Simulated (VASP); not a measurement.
# Ti2C (Fd-3m) in VASP: single point with LDA

Aim: the single point of Ti2C with LDA.

Everything below comes from runs of VASP 6.6.1. Logs are shortened: lines on timing, memory, paths and dates and some standing lists are left out, and cuts for length are marked.

## (1) The cell of the first run

Symmetry: Fd-3m, No. 227, cubic system. The conventional cell has a = 8.471 Å, b = 8.471 Å, c = 8.471 Å, α = 90.00°, β = 90.00°, γ = 90.00°. Within 2.7 Å of Ti (site symmetry 3m) lie 3 C at 2.07 Å. C (site symmetry -3m) has 6 Ti at 2.07 Å within 2.7 Å.

## (2) Single point, LDA

INCAR

```
PREC = Accurate ; ENCUT = 600
EDIFF = 1E-6 ; ISMEAR = -1
SIGMA = 0.15 ; LREAL = False
LASPH = True ; NELM = 120
ALGO = Normal ; ISIF = 2
LWAVE = False ; LCHARG = False
GGA = CA ; NBANDS = 68
GGA_COMPAT = False
```

KPOINTS

```
Automatic mesh
0
Gamma
  8 8 8
```

POSCAR

```
Ti2C
1.0
    0.0000000000      4.2356758323      4.2356758323
    4.2356758323      0.0000000000      4.2356758323
    4.2356758323      4.2356758323      0.0000000000
Ti C
8 4
Direct
    0.8593181863      0.3802272712      0.3802272712
    0.3802272712      0.3802272712      0.3802272712
    0.3802272712      0.3802272712      0.8593181863
    0.8697727288      0.3906818137      0.8697727288
    0.8697727288      0.8697727288      0.8697727288
    0.3906818137      0.8697727288      0.8697727288
    0.8697727288      0.8697727288      0.3906818137
    0.3802272712      0.8593181863      0.3802272712
    0.6250000000      0.6250000000      0.6250000000
    0.1250000000      0.6250000000      0.6250000000
    0.6250000000      0.6250000000      0.1250000000
    0.6250000000      0.1250000000      0.6250000000
```

Potentials or basis: VASP PAW LDA potentials, release 64 (Ti_sv, C).

Command:

```sh
$ cat potpaw_LDA.64/Ti_sv/POTCAR potpaw_LDA.64/C/POTCAR > POTCAR
$ mpirun -np 1 vasp_std > vasp.out
```

OUTCAR:

```text
PREC = Accurate
   ENCUT = 600
   EDIFF = 1E-6
   ISMEAR = -1
   LREAL = False
   LASPH = True
   NELM = 120
   ISIF = 2
   GGA = CA

 ion  position               nearest neighbor table
   1  0.859  0.380  0.380-  11 2.07  12 2.07   9 2.07   2 2.87   3 2.87   8 2.87
   2  0.380  0.380  0.380-  11 2.07  10 2.07  12 2.07   1 2.87   3 2.87   8 2.87
   3  0.380  0.380  0.859-  10 2.07  12 2.07   9 2.07   1 2.87   2 2.87   8 2.87
   4  0.870  0.391  0.870-  10 2.07  11 2.07   9 2.07   5 2.87   6 2.87   7 2.87
   5  0.870  0.870  0.870-  11 2.07  10 2.07  12 2.07   4 2.87   6 2.87   7 2.87
   6  0.391  0.870  0.870-  11 2.07  12 2.07   9 2.07   4 2.87   5 2.87   7 2.87
   7  0.870  0.870  0.391-  10 2.07  12 2.07   9 2.07   4 2.87   5 2.87   6 2.87
   8  0.380  0.859  0.380-  10 2.07  11 2.07   9 2.07   1 2.87   2 2.87   3 2.87
   9  0.625  0.625  0.625-   1 2.07   3 2.07   4 2.07   6 2.07   7 2.07   8 2.07
  10  0.125  0.625  0.625-   3 2.07   4 2.07   7 2.07   8 2.07   2 2.07   5 2.07
  11  0.625  0.625  0.125-   1 2.07   4 2.07   6 2.07   8 2.07   2 2.07   5 2.07
  12  0.625  0.125  0.625-   1 2.07   3 2.07   6 2.07   7 2.07   2 2.07   5 2.07

  LATTYP: Found a face centered cubic cell.
 ALAT       =     8.4713516646

  Lattice vectors:

 A1 = (   0.0000000000,   4.2356758323,   4.2356758323)
 A2 = (   4.2356758323,   0.0000000000,   4.2356758323)
 A3 = (   4.2356758323,   4.2356758323,   0.0000000000)

Analysis of symmetry for initial positions (statically):
=====================================================================
 Subroutine PRICEL returns:
 Original cell was already a primitive cell.

 Routine SETGRP: Setting up the symmetry group for a
 face centered cubic supercell.

 Subroutine GETGRP returns: Found 48 space group operations
 (whereof 24 operations were pure point group operations)
 out of a pool of 48 trial point group operations.

The static configuration has the point symmetry T_d .
 The point group associated with its full space group is O_h .

Analysis of symmetry for dynamics (positions and initial velocities):
=====================================================================
 Subroutine PRICEL returns:
 Original cell was already a primitive cell.

 Routine SETGRP: Setting up the symmetry group for a
 face centered cubic supercell.

 Subroutine GETGRP returns: Found 48 space group operations
 (whereof 24 operations were pure point group operations)
 out of a pool of 48 trial point group operations.

The dynamic configuration has the point symmetry T_d .
 The point group associated with its full space group is O_h .

 Subroutine INISYM returns: Found 48 space group operations
 (whereof 24 operations are pure point group operations),
 and found     1 'primitive' translations

----------------------------------------------------------------------------------------

                                     Primitive cell

  volume of cell :     151.9841

  direct lattice vectors                    reciprocal lattice vectors
     0.000000000  4.235675832  4.235675832    -0.118044917  0.118044917  0.118044917
     4.235675832  0.000000000  4.235675832     0.118044917 -0.118044917  0.118044917
     4.235675832  4.235675832  0.000000000     0.118044917  0.118044917 -0.118044917

  length of vectors
     5.990150208  5.990150208  5.990150208     0.204459793  0.204459793  0.204459793

  position of ions in fractional coordinates (direct lattice)
     0.859318186  0.380227271  0.380227271
     0.380227271  0.380227271  0.380227271
     0.380227271  0.380227271  0.859318186
     0.869772729  0.390681814  0.869772729
     0.869772729  0.869772729  0.869772729
     0.390681814  0.869772729  0.869772729
     0.869772729  0.869772729  0.390681814
     0.380227271  0.859318186  0.380227271
     0.625000000  0.625000000  0.625000000
     0.125000000  0.625000000  0.625000000
     0.625000000  0.625000000  0.125000000
     0.625000000  0.125000000  0.625000000

  ion indices of the primitive-cell ions
   primitive index   ion index
                 1           1
                 2           2
                 3           3
                 4           4
                 5           5
                 6           6
                 7           7
                 8           8
                 9           9
                10          10
                11          11
                12          12

----------------------------------------------------------------------------------------

 KPOINTS: Automatic mesh

Automatic generation of k-mesh.
 Grid dimensions read from file:
 generate k-points for:    8    8    8

 Generating k-lattice:

  Cartesian coordinates                     Fractional coordinates (reciprocal lattice)
    -0.014755615  0.014755615  0.014755615     0.125000000  0.000000000  0.000000000
     0.014755615 -0.014755615  0.014755615     0.000000000  0.125000000  0.000000000
     0.014755615  0.014755615 -0.014755615     0.000000000  0.000000000  0.125000000

  Length of vectors
     0.025557474  0.025557474  0.025557474

  Shift w.r.t. Gamma in fractional coordinates (k-lattice)
     0.000000000  0.000000000  0.000000000

 Subroutine IBZKPT returns following result:
 ===========================================

 Found     29 irreducible k-points:

 Following reciprocal coordinates:
            Coordinates               Weight
  0.000000  0.000000  0.000000      1.000000
  0.125000  0.000000  0.000000      8.000000
  0.250000  0.000000  0.000000      8.000000
  0.375000  0.000000  0.000000      8.000000
  0.500000  0.000000  0.000000      4.000000
  0.125000  0.125000  0.000000      6.000000
[... 16 lines left out ...]
  0.500000  0.250000  0.125000     48.000000
 -0.375000  0.250000  0.125000     24.000000
 [... further k-points ...]
   k-points           NKPTS =     29   k-points in BZ     NKDIM =     29   number of bands    NBANDS=     68
   number of dos      NEDOS =    301   number of ions     NIONS =     12
   total plane-waves  NPLWV = 110592
   dimension x,y,z NGX =    48 NGY =   48 NGZ =   48
   dimension x,y,z NGXF=    96 NGYF=   96 NGZF=   96
   ions per type =               8   4
   NGX,Y,Z   is equivalent  to a cutoff of  13.32, 13.32, 13.32 a.u.
   NGXF,Y,Z  is equivalent  to a cutoff of  26.64, 26.64, 26.64 a.u.
 SYSTEM =  unknown system
   PREC   = accura    normal or accurate (medium, high low for compatibility)
   ISTART =      0    job   : 0-new  1-cont  2-samecut
   ICHARG =      2    charge: 1-file 2-atom 10-const
   ISPIN  =      1    spin polarized calculation?
   LNONCOLLINEAR =      F non collinear calculations
   LSORBIT =      F    spin-orbit coupling
   LASPH  =      T    aspherical Exc in radial PAW
   ENCUT  =  600.0 eV  44.10 Ry    6.64 a.u.  11.96 11.96 11.96*2*pi/ulx,y,z
   NELM   =    120;   NELMIN=  2; NELMDL= -5     # of ELM steps
   EDIFF  = 0.1E-05   stopping-criterion for ELM
   LREAL  =      F    real-space projection
   EDIFFG = 0.1E-04   stopping-criterion for IOM
   NSW    =      0    number of steps for IOM
   IBRION =     -1    ionic relax: 0-MD 1-quasi-New 2-CG
   NFREE  =      0    steps in history (QN), initial steepest desc. (CG)
   ISIF   =      2    stress and relaxation
   ISYM   =      2    0-nonsym 1-usesym 2-fastsym
   POTIM  = 0.5000    time-step for ionic-motion
   TEBEG  =    0.0;   TEEND  =   0.0 temperature during run
   PSTRESS=    0.0 pullay stress
   NELECT =     112.0000    total number of electrons
   NUPDOWN=      -1.0000    fix difference up-down
   EMIN   =  10.00;   EMAX   =-10.00  energy-range for DOS
   EFERMI =   0.00;   METHOD = LEGACY
   ISMEAR =    -1;   SIGMA  =   0.15  broadening in eV -4-tet -1-fermi 0-gaus
   EFERMI_NEDOS =   21; number of points for ismear=-14 and -15
   IALGO  =     38    algorithm
   IMIX   =      4    mixing-type and parameters
     AMIX     =   0.40;   BMIX     =  1.00
     AMIX_MAG =   1.60;   BMIX_MAG =  1.00
  volume/ion in A,a.u.               =      12.67        85.47
  Fermi-wavevector in a.u.,A,eV,Ry     =   1.478705  2.794347 29.750059  2.186568
  Thomas-Fermi vector in A             =   2.592953
   LORBIT       =      0    0 simple, 1 ext, 2 COOP (PROOUT), +10 PAW based schemes
   GGA     = CA    functional components
   LHFCALC =     F    Hartree Fock is set to
   AEXX    =    0.0000 exact exchange contribution
   IVDW    =     0    specifies the selected vdW correction
   LEPSILON=     F    determine dielectric tensor
   LRPA    =     F    only Hartree local field effects (RPA)
 non-spin polarized calculation
  energy-cutoff  :      600.00
  volume of cell :      151.98
 maximum number of plane-waves:      5104
   NGX = 23   NGY = 23   NGZ = 23

 number of electron     111.9999980 magnetization

 Free energy of the ion-electron system (eV)
  ---------------------------------------------------
  ext. energy  EPLUGINS =         0.00000000
  ---------------------------------------------------
  free energy    TOTEN  =      -117.65465719 eV

  energy without entropy =     -117.17076792  energy(sigma->0) =     -117.41271256

 E-fermi :   8.5206     XC(G=0): -12.2868

 val. band max:        8.5077552500   @ k =   0.5000   0.3750   0.0000
 cond. band min:       8.5596287049   @ k =   0.2500   0.2500   0.0000
 fundamental gap:      0.0518734549
 Fermi energy:         8.5206375533

 k-point     1 :       0.0000    0.0000    0.0000
  band No.  band energies     occupation
      1     -47.3816      2.00000
      2     -47.2834      2.00000
      3     -47.2735      2.00000
      4     -47.2735      2.00000
      5     -47.2735      2.00000
      6     -47.2412      2.00000
[... 60 lines left out ...]
     67      11.6139      0.00000
     68      11.6289      0.00000

 k-point     2 :       0.1250    0.0000    0.0000
  band No.  band energies     occupation
      1     -47.3781      2.00000
      2     -47.2847      2.00000
      3     -47.2753      2.00000
      4     -47.2723      2.00000
      5     -47.2723      2.00000
      6     -47.2424      2.00000
[... 1551 lines left out ...]
     67      10.8262      0.00000
     68      10.9922      0.00000

 k-point    24 :      -0.3750    0.2500    0.1250
  band No.  band energies     occupation
      1     -47.3368      2.00000
      2     -47.3132      2.00000
      3     -47.2836      2.00000
      4     -47.2693      2.00000
      5     -47.2585      2.00000
      6     -47.2527      2.00000
[... 60 lines left out ...]
     67      10.8989      0.00000
     68      11.0153      0.00000

 [... further k-points ...]
[... 5 lines left out ...]
  --------------------------------------------------------------------------------------
  -------------------------------------------------------------------------------------
  Total        0.3953073      0.3953073      0.3953073     -0.0000000      0.0000000      0.0000000
  in kB        4.1672283      4.1672283      4.1672283     -0.0000000      0.0000000      0.0000000
  external PRESSURE =       4.1672283 kB  Pullay stress =       0.0000000 kB

 VOLUME and BASIS-vectors are now :
 -----------------------------------------------------------------------------
  energy-cutoff  :      600.00
  volume of cell :      151.98
      direct lattice vectors                 reciprocal lattice vectors
     0.000000000  4.235675832  4.235675832    -0.118044917  0.118044917  0.118044917
     4.235675832  0.000000000  4.235675832     0.118044917 -0.118044917  0.118044917
     4.235675832  4.235675832  0.000000000     0.118044917  0.118044917 -0.118044917

 POSITION                                       TOTAL-FORCE (eV/Angst)
 -----------------------------------------------------------------------------------
      3.22104      5.25031      5.25031        -0.030813      0.030813      0.030813
      3.22104      3.22104      3.22104        -0.030813     -0.030813     -0.030813
      5.25031      5.25031      3.22104         0.030813      0.030813     -0.030813
      5.33888      7.36815      5.33888        -0.030813      0.030813     -0.030813
      7.36815      7.36815      7.36815         0.030813      0.030813      0.030813
      7.36815      5.33888      5.33888         0.030813     -0.030813     -0.030813
      5.33888      5.33888      7.36815        -0.030813     -0.030813      0.030813
      5.25031      3.22104      5.25031         0.030813     -0.030813      0.030813
      5.29459      5.29459      5.29459         0.000000      0.000000      0.000000
      5.29459      3.17676      3.17676         0.000000      0.000000      0.000000
      3.17676      3.17676      5.29459         0.000000      0.000000      0.000000
      3.17676      5.29459      3.17676         0.000000      0.000000      0.000000
 -----------------------------------------------------------------------------------
    total drift:                                0.000000     -0.000000      0.000000

  FREE ENERGIE OF THE ION-ELECTRON SYSTEM (eV)
  ---------------------------------------------------
  free  energy   TOTEN  =      -117.6546571904 eV

  energy  without entropy=     -117.1707679242  energy(sigma->0) =     -117.41271256
```

Run time: 11 min. Hardware: 1 thread of Oxide Virtual Turin-like, shared host; peak memory 0.38 GiB.

What came out:

- Free energy: -117.6547 eV
- Pressure: 0.4 GPa
- Largest force: 0.053 eV/Å
- Band gap on the k mesh: zero (bands 56 and 57 overlap by 0.51 eV)

Forces in eV/Å, atoms in the order of the input:
```
Ti  -0.031  0.031  0.031
Ti  -0.031 -0.031 -0.031
Ti   0.031  0.031 -0.031
Ti  -0.031  0.031 -0.031
Ti   0.031  0.031  0.031
Ti   0.031 -0.031 -0.031
Ti  -0.031 -0.031  0.031
Ti   0.031 -0.031  0.031
C    0.000  0.000  0.000
C    0.000  0.000  0.000
C    0.000  0.000  0.000
C    0.000  0.000  0.000
```

Levels at points of the mesh, in eV from the Fermi level:
```
           k point  band 52  band 53  band 54  band 55  band 56  band 57  band 58  band 59  band 60  band 61
(0.00, 0.00, 0.00)    -1.71    -0.65    -0.65    -0.65     0.37     0.71     0.71     0.71     1.26     1.26
(0.50, 0.00, 0.00)    -0.87    -0.80    -0.76    -0.76    -0.29     0.29     0.80     0.80     0.80     0.80
(0.50, 0.50, 0.00)    -0.81    -0.69    -0.69    -0.50    -0.50     0.34     0.34     0.42     0.42     0.63
```

The gap in the log of VASP goes by the Fermi energy; the results here count the filled bands.